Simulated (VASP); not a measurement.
Rh: single point with PBEsol

Crystal: Rh.

```xyz
1
Lattice="0.0000 1.8901 1.8901 1.8901 0.0000 1.8901 1.8901 1.8901 0.0000" Properties=species:S:1:pos:R:3 pbc="T T T"
Rh    0.0000    0.0000    0.0000
```

```json
{
  "Program": "VASP 6.6.1",
  "Task": "single point",
  "Functional": "PBEsol",
  "Potentials or basis": "VASP PAW PBE potentials, release 64 (Rh_pv)",
  "Cutoff": "500 eV",
  "k mesh": "18 × 18 × 18",
  "Occupations": "gaussian, width 0.1 eV",
  "Spin": "no spin polarisation",
  "Dipole correction": "no",
  "Further INCAR settings": "ALGO = Normal; EDIFF = 1e-06; NBANDS = 14"
}
```

```yaml
Pressure: -0.1 GPa
Band_gap_on_the_k_mesh: zero (an odd number of electrons rules out a gap without spin polarisation)
```

Levels at points of the mesh, in eV from the Fermi level:
```
           k point  band 5  band 6  band 7  band 8  band 9  band 10
(0.00, 0.00, 0.00)   -3.19   -3.19   -3.19   -1.02   -1.02    15.91
(0.50, 0.00, 0.00)   -3.27   -3.27    0.59    0.59    0.62     8.77
(0.50, 0.50, 0.00)   -6.15    0.57    1.01    1.01    3.19    12.45
```

It took 21 s on 1 thread of Intel Xeon 8481C (shared host), peak memory 0.15 GiB.

Caveat: the PAW data sets were made with another functional, which shifts forces and pressure a little.
